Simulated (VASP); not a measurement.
A run of VASP 6.6.1 is set up as follows.

The input INCAR:

```
SYSTEM = WS2
PREC = Accurate
ENCUT = 520
EDIFF = 1E-7
ISMEAR = 0
SIGMA = 0.01
LREAL = .FALSE.
LASPH = .TRUE.
NELM = 120
ALGO = Normal
ISIF = 3
LWAVE = .FALSE.
LCHARG = .FALSE.
GGA = PS
IBRION = 2
NSW = 80
EDIFFG = -0.001
GGA_COMPAT = .FALSE.
NELMIN = 4
KPAR = 8
```

The input KPOINTS:

```
Automatic mesh
0
G
  12 12 12
  0 0 0
```

File POSCAR:

```
WS2
1.0
    1.5738034030      0.9086358184      6.3704647103
   -1.5738034030      0.9086358184      6.3704647103
    0.0000000000     -1.8172716367      6.3704647103
W S
1 2
Direct
   -0.0006715136     -0.0006715136     -0.0006715136
    0.7479630318      0.7479630318      0.7479630318
    0.5840084819      0.5840084819      0.5840084819
```

Potentials or basis: VASP PAW PBE potentials, release 64 (W_sv, S).

Launch:

```bash
$ cat potpaw_PBE.64/W_sv/POTCAR potpaw_PBE.64/S/POTCAR > POTCAR
$ mpirun -np 8 vasp_std > vasp.out
```

(1) What does it give for the relaxed cell?

(2) Estimate the space group after relaxing (to 0.1 Å).

## Answers

(1) a = 6.606 Å, b = 6.606 Å, c = 6.606 Å, α = 27.57°, β = 27.57°, γ = 27.57°.

(2) R3m (No. 160).

Timing: the PBEsol cell relaxation behind this (3 atoms in its input) took 19 min (wall time) on 8 MPI ranks of Intel Xeon Platinum 8375C (Ice Lake). The host was shared with other jobs, which can slow a run.
